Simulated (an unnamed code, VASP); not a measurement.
# Cs2W3SeO12 in VASP and in the unnamed code

```
Cs W Se O
1.0
     7.36013    0.00000    0.00000
    -3.68006    6.37406    0.00000
     0.00000    0.00000   13.16243
Cs W Se O
4 6 2 24
Direct
  0.66667 0.33333 0.22130
  0.33333 0.66667 0.09463
  0.33333 0.66667 0.72130
  0.66667 0.33333 0.59463
  0.81239 0.66158 0.89457
  0.15081 0.81239 0.39457
  0.18761 0.33842 0.39457
  0.66158 0.84919 0.39457
  0.84919 0.18761 0.89457
  0.33842 0.15081 0.89457
  0.00000 0.00000 0.67687
  0.00000 0.00000 0.17687
  0.87716 0.12653 0.73169
  0.75064 0.87716 0.23169
  0.12653 0.24936 0.23169
  0.87347 0.75064 0.73169
  0.24936 0.12283 0.73169
  0.12283 0.87347 0.23169
  0.91035 0.45903 0.85501
  0.45131 0.91035 0.35501
  0.45903 0.54869 0.35501
  0.54097 0.45131 0.85501
  0.54869 0.08965 0.85501
  0.08965 0.54097 0.35501
  0.87229 0.75235 0.40202
  0.11994 0.87229 0.90202
  0.75235 0.88006 0.90202
  0.24765 0.11994 0.40202
  0.88006 0.12771 0.40202
  0.12771 0.24765 0.90202
  0.19113 0.79667 0.52471
  0.39446 0.19113 0.02471
  0.79667 0.60554 0.02471
  0.20333 0.39446 0.52471
  0.60554 0.80887 0.52471
  0.80887 0.20333 0.02471
```

Alike in both runs: task electric field gradients; functional r2SCAN; k mesh 4 × 4 × 2; occupations fermi-dirac, width 0.02 eV; no spin polarisation.

```csv
,VASP,unnamed code
version,VASP 6.6.1,unnamed code
potentials or method,"VASP PAW PBE potentials, release 64 (Cs_sv, W_sv, Se, O)","plane-wave PAW, scalar-relativistic"
plane-wave cutoff (eV),520,500
valence electrons in the cell,276,296
```

VASP gave:

* gap on the k mesh at the Fermi level (eV): 3.05
* pressure (GPa): -4.3
* traceless stress, the component that is largest in VASP (GPa): -0.14
* rms of the force components (eV/Å): 0.264
* size of Vzz on the site where it differs most (V/Å²): 358.2

Task: What did the unnamed code give for the same quantities?

Result: gap on the k mesh at the Fermi level (eV): 3.03; pressure (GPa): -5.8; traceless stress, the component that is largest in VASP (GPa): -0.38; rms of the force components (eV/Å): 0.446; size of Vzz on the site where it differs most (V/Å²): 369.8.

VASP's potentials were made for PBE, not for r2SCAN. Atom by atom the forces differ by 0.195 eV/Å (rms over components). One of these differences is far larger than is usual between the two programs; its cause wasn't traced. VASP's potentials hold 276 valence electrons a cell and the unnamed code's 296, so a difference there can come from the potentials and not from the codes.

Spin-orbit coupling is off throughout.

Cost of the runs:

|  | VASP | unnamed code |
| --- | --- | --- |
| wall time | not given | 233 s |
| run on | 1 MPI rank | 1 thread |
| processor | Intel Xeon 8481C | Arm Neoverse V2 |
| GPUs | 1 NVIDIA H100 GPU | none |
| launch command | `mpirun -np 1 vasp_std > vasp.out` | `dft run input.yaml --threads 1 --pin off --max-ram 3072MiB --backend cpu --events-out ev --progress --plain --runs-dir out` |

Each time is that of a single run on a shared host, so it is rough. A run may also have computed things that aren't shown. The unnamed code was a development build.
